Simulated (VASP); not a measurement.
# GaP in VASP: notebook

Runs on GaP. Level: PBE. Tasks: single point, relaxation of cell and atoms.

Program: VASP 6.6.1. These are calculated values, not measurements. Logs are shortened: lines on timing, memory, paths and dates and some standing lists are left out, and cuts for length are marked.

## (1) The cell of the first run

It takes space group Cm (No. 8, monoclinic). Conventional cell: a = 6.648 Å, b = 3.893 Å, c = 3.893 Å, α = 90.00°, β = 124.10°, γ = 90.00°. Ga (site symmetry m) has 4 P at 2.37 to 2.40 Å within 3.1 Å. P (site symmetry m) has 4 Ga at 2.37 to 2.40 Å within 3.1 Å.

## (2) Single point, PBE

File INCAR:

```
  PREC = Accurate
  ENCUT = 520
  EDIFF = 1E-7
  ISMEAR = 0
  SIGMA = 0.02
  LREAL = False
  LASPH = True
  NELM = 100
  ALGO = Normal
  ISIF = 2
  LWAVE = False
  LCHARG = False
  GGA = PE
  NBANDS = 26
```

File KPOINTS:

```
Automatic mesh
0
Gamma
  8 8 6
```

File POSCAR:

```
GaP
1.0
    2.7525584901      2.7525584901      0.0000000000
   -2.7525584901      2.7525584901      0.0000000000
    0.1167811664      0.1167811664      5.5051169803
Ga P
2 2
Direct
   -0.0027596883      0.0000000000      0.0001001701
    0.4972403117      0.5000000000      0.5001001701
    0.5027596883      0.0000000000      0.7498998299
    0.0027596883      0.5000000000      0.2498998299
```

Potentials or basis: VASP PAW PBE potentials, release 64 (Ga_d, P).

Started as:

```sh
cat potpaw_PBE.64/Ga_d/POTCAR potpaw_PBE.64/P/POTCAR > POTCAR
mpirun -np 1 vasp_std > vasp.out
```

OUTCAR:

```text
PREC = Accurate
   ENCUT = 520
   EDIFF = 1E-7
   ISMEAR = 0
   LREAL = False
   LASPH = True
   NELM = 100
   ISIF = 2
   GGA = PE

 ion  position               nearest neighbor table
   1  0.997  0.000  0.000-   3 2.37   4 2.38   4 2.38   3 2.40
   2  0.497  0.500  0.500-   4 2.37   3 2.38   3 2.38   4 2.40
   3  0.503  0.000  0.750-   1 2.37   2 2.38   2 2.38   1 2.40
   4  0.003  0.500  0.250-   2 2.37   1 2.38   1 2.38   2 2.40

  LATTYP: Found a simple monoclinic cell.
 ALAT       =     3.8927055479
 B/A-ratio  =     1.0000000000
 C/A-ratio  =     1.4148498154
 COS(beta)  =    -0.0299865091

  Lattice vectors:

 A1 = (   2.7525584901,   2.7525584901,   0.0000000000)
 A2 = (   2.7525584901,  -2.7525584901,   0.0000000000)
 A3 = (  -0.1167811664,  -0.1167811664,  -5.5051169803)

Analysis of symmetry for initial positions (statically):
=====================================================================
 Subroutine PRICEL returns following result:

  LATTYP: Found a base centered monoclinic cell.
 ALAT       =     6.6483800408
 B/A-ratio  =     0.5855118877
 C/A-ratio  =     0.5855118877
 COS(beta)  =    -0.5606707221

  Lattice vectors:

 A1 = (  -2.6941679069,   0.0583905832,   2.7525584902)
 A2 = (   0.0583905832,  -2.6941679069,   2.7525584902)
 A3 = (   2.7525584901,   2.7525584901,   0.0000000000)

   2 primitive cells build up your supercell.

 Routine SETGRP: Setting up the symmetry group for a
 simple monoclinic supercell.

 Subroutine GETGRP returns: Found  2 space group operations
 (whereof  2 operations were pure point group operations)
 out of a pool of  4 trial point group operations.

The static configuration has the point symmetry C_1h.

Analysis of symmetry for dynamics (positions and initial velocities):
=====================================================================
 Subroutine PRICEL returns following result:

  LATTYP: Found a base centered monoclinic cell.
 ALAT       =     6.6483800408
 B/A-ratio  =     0.5855118877
 C/A-ratio  =     0.5855118877
 COS(beta)  =    -0.5606707221

  Lattice vectors:
[... 105 lines left out ...]
   PREC   = accura    normal or accurate (medium, high low for compatibility)
   ISTART =      0    job   : 0-new  1-cont  2-samecut
   ICHARG =      2    charge: 1-file 2-atom 10-const
   ISPIN  =      1    spin polarized calculation?
   LNONCOLLINEAR =      F non collinear calculations
   LSORBIT =      F    spin-orbit coupling
   LASPH  =      T    aspherical Exc in radial PAW
   ENCUT  =  520.0 eV  38.22 Ry    6.18 a.u.   7.24  7.24 10.24*2*pi/ulx,y,z
   NELM   =    100;   NELMIN=  2; NELMDL= -5     # of ELM steps
   EDIFF  = 0.1E-06   stopping-criterion for ELM
   LREAL  =      F    real-space projection
   EDIFFG = 0.1E-05   stopping-criterion for IOM
   NSW    =      0    number of steps for IOM
   IBRION =     -1    ionic relax: 0-MD 1-quasi-New 2-CG
   NFREE  =      0    steps in history (QN), initial steepest desc. (CG)
   ISIF   =      2    stress and relaxation
   ISYM   =      2    0-nonsym 1-usesym 2-fastsym
   POTIM  = 0.5000    time-step for ionic-motion
   TEBEG  =    0.0;   TEEND  =   0.0 temperature during run
   PSTRESS=    0.0 pullay stress
   NELECT =      36.0000    total number of electrons
   NUPDOWN=      -1.0000    fix difference up-down
   EMIN   =  10.00;   EMAX   =-10.00  energy-range for DOS
   EFERMI =   0.00;   METHOD = LEGACY
   ISMEAR =     0;   SIGMA  =   0.02  broadening in eV -4-tet -1-fermi 0-gaus
   EFERMI_NEDOS =   21; number of points for ismear=-14 and -15
   IALGO  =     38    algorithm
   IMIX   =      4    mixing-type and parameters
     AMIX     =   0.40;   BMIX     =  1.00
     AMIX_MAG =   1.60;   BMIX_MAG =  1.00
  volume/ion in A,a.u.               =      20.85       140.74
  Fermi-wavevector in a.u.,A,eV,Ry     =   1.237141  2.337857 20.823951  1.530517
  Thomas-Fermi vector in A             =   2.371720
   LORBIT       =      0    0 simple, 1 ext, 2 COOP (PROOUT), +10 PAW based schemes
   GGA     = PE    functional components
   LHFCALC =     F    Hartree Fock is set to
   AEXX    =    0.0000 exact exchange contribution
   IVDW    =     0    specifies the selected vdW correction
   LEPSILON=     F    determine dielectric tensor
   LRPA    =     F    only Hartree local field effects (RPA)
 non-spin polarized calculation
 Gauss-broadening in eV      SIGMA  =   0.02
  energy-cutoff  :      520.00
  volume of cell :       83.42
 maximum number of plane-waves:      2264
 NGX is ok and might be reduce to    30
   NGX = 15   NGY = 15   NGZ = 21

 number of electron      35.9999981 magnetization

 Free energy of the ion-electron system (eV)
  ---------------------------------------------------
  ext. energy  EPLUGINS =         0.00000000
  ---------------------------------------------------
  free energy    TOTEN  =       -18.23937313 eV

  energy without entropy =      -18.23937313  energy(sigma->0) =      -18.23937313

 E-fermi :   4.6190     XC(G=0):  -9.6983

 val. band max:        4.4564735023   @ k =   0.0000   0.0000   0.0000
 cond. band min:       5.7247947786   @ k =   0.5000   0.0000   0.5000
 fundamental gap:      1.2683212762
 Fermi energy:         4.6190399226

 k-point     1 :       0.0000    0.0000    0.0000
  band No.  band energies     occupation
      1     -10.2584      2.00000
      2     -10.1529      2.00000
      3     -10.1521      2.00000
      4     -10.1511      2.00000
      5     -10.0942      2.00000
      6     -10.0933      2.00000
[... 685 lines left out ...]
     25      14.0531      0.00000
     26      14.0531      0.00000

 [... further k-points ...]

------------------------ aborting loop because EDIFF is reached ----------------------------------------

  FORCE on cell =-STRESS in cart. coord.  units (eV):
  Direction    XX          YY          ZZ          XY          YZ          ZX
  --------------------------------------------------------------------------------------
  -------------------------------------------------------------------------------------
  Total        0.0090542      0.0090542      0.0405426     -0.0197986     -0.7107548     -0.7107549
  in kB        0.1738957      0.1738957      0.7786686     -0.3802549    -13.6508823    -13.6508842
  external PRESSURE =       0.3754867 kB  Pullay stress =       0.0000000 kB

 VOLUME and BASIS-vectors are now :
 -----------------------------------------------------------------------------
  energy-cutoff  :      520.00
  volume of cell :       83.42
      direct lattice vectors                 reciprocal lattice vectors
     2.752558490  2.752558490  0.000000000     0.181649183  0.181649183 -0.007706722
    -2.752558490  2.752558490  0.000000000    -0.181649183  0.181649183  0.000000000
     0.116781166  0.116781166  5.505116980     0.000000000  0.000000000  0.181649183

 POSITION                                       TOTAL-FORCE (eV/Angst)
 -----------------------------------------------------------------------------------
      2.74497      2.74497      0.00055         0.001196      0.001196      0.000539
      0.05081      2.80336      2.75311         0.001196      0.001196      0.000539
      1.47145      1.47145      4.12829        -0.001196     -0.001196     -0.000539
     -1.33950      1.41306      1.37573        -0.001196     -0.001196     -0.000539
 -----------------------------------------------------------------------------------
    total drift:                               -0.000762     -0.000762      0.000776

  FREE ENERGIE OF THE ION-ELECTRON SYSTEM (eV)
  ---------------------------------------------------
  free  energy   TOTEN  =       -18.2393731257 eV

  energy  without entropy=      -18.2393731257  energy(sigma->0) =      -18.23937313
```

Run time: 3.9 min. Hardware: 1 thread of Intel Xeon 6975P-C, shared host; peak memory 0.35 GiB.

What came out:

| Item | Value |
| --- | --- |
| Free energy | -18.2394 eV |
| Pressure | 0.0 GPa |
| Band gap on the k mesh | 1.27 eV |

Levels at points of the mesh, in eV from the valence-band top:
```tsv
k point	band 16	band 17	band 18	band 19	band 20	band 21
(0.00, 0.00, 0.00)	-0.21	-0.10	0.00	1.44	1.61	1.74
(0.50, 0.00, 0.00)	-3.36	-1.26	-1.26	3.00	3.00	5.47
(0.00, 0.50, 0.00)	-3.37	-1.26	-1.26	3.00	3.00	5.39
(0.50, 0.50, 0.00)	-2.80	-2.56	-2.56	1.50	1.50	1.86
(0.00, 0.00, 0.50)	-1.72	-1.71	-1.71	2.11	2.11	3.54
(0.50, 0.00, 0.50)	-1.25	-1.11	-1.05	1.27	1.68	4.49
(0.00, 0.50, 0.50)	-1.23	-1.12	-1.12	1.47	1.47	4.57
(0.50, 0.50, 0.50)	-3.54	-3.37	-3.37	4.44	4.44	4.73
```

## (3) Relaxation of cell and atoms, PBE, target pressure -3 GPa, at which the enthalpy is minimised

File INCAR:

```
SYSTEM = GaP
PREC = Accurate ; ENCUT = 600
EDIFF = 1E-7 ; ISMEAR = 0
SIGMA = 0.02 ; LREAL = .FALSE.
LASPH = .TRUE. ; NELM = 60
ALGO = Normal ; ISIF = 3
LWAVE = .FALSE. ; LCHARG = .FALSE.
GGA = PE ; IBRION = 2
NSW = 70 ; EDIFFG = -0.008
PSTRESS = -30.0
```

File KPOINTS:

```
Automatic mesh
0
G
  8 8 8
  0 0 0
```

File POSCAR:

```
GaP
1.0
    0.0000000000      2.7789771490      2.7789771490
    2.7789771490      0.0000000000      2.7789771490
    2.7789771490      2.7789771490      0.0000000000
Ga P
1 1
Direct
    0.0000000000      0.0000000000      0.0000000000
    0.2500000000      0.2500000000      0.2500000000
```

Potentials or basis: VASP PAW PBE potentials, release 64 (Ga_d, P).

Started as:

```sh
cat potpaw_PBE.64/Ga_d/POTCAR potpaw_PBE.64/P/POTCAR > POTCAR
mpirun -np 1 vasp_std > vasp.out
```

It took 44 s on 1 thread of Intel Xeon 6975P-C, shared host; peak memory 0.19 GiB.

Results (log left out):

- Free energy: -9.1077 eV
- Relaxed volume: 21.78 Å³/atom
- Relaxed cell: a = 3.949 Å, b = 3.949 Å, c = 3.949 Å, α = 60.00°, β = 60.00°, γ = 60.00°
- Space group after relaxing (to 0.05 Å): F-43m (No. 216)
- Energy change on relaxing (the enthalpy is what falls): +5.0 meV/atom
- Ionic steps: 3
- Pressure after relaxing: -3.0 GPa
- Band gap on the k mesh: 1.23 eV, direct

Step by step:
```
step  energy change (eV)  largest force (eV/Å)  pressure (GPa)  volume (Å³)
   1              0.0000                0.0000           -2.03        42.92
   2              0.0134                0.0000           -3.24        43.73
   3              0.0101                0.0000           -2.97        43.56
```

Final structure:
```cif
data_structure
_symmetry_space_group_name_H-M 'P 1'
_symmetry_Int_Tables_number 1
_cell_length_a 3.9495
_cell_length_b 3.9495
_cell_length_c 3.9495
_cell_angle_alpha 60.000
_cell_angle_beta 60.000
_cell_angle_gamma 60.000
_cell_volume 43.56
loop_
_atom_site_label
_atom_site_type_symbol
_atom_site_fract_x
_atom_site_fract_y
_atom_site_fract_z
_atom_site_occupancy
Ga1 Ga 0.00000 0.00000 0.00000 1
P1 P 0.25000 0.25000 0.25000 1
```

Levels at points of the mesh, in eV from the valence-band top:
```csv
k point,band 6,band 7,band 8,band 9,band 10,band 11,band 12,band 13
"(0.00, 0.00, 0.00)",-11.96,0.00,0.00,0.00,1.23,3.90,3.90,3.90
"(0.50, 0.00, 0.00)",-10.13,-6.23,-1.01,-1.01,1.45,4.73,4.73,8.12
"(0.50, 0.50, 0.00)",-9.33,-6.42,-2.44,-2.44,1.80,1.87,10.05,10.05
```

Caveat: the cell is relaxed towards a set pressure, so the enthalpy falls and the energy may rise.
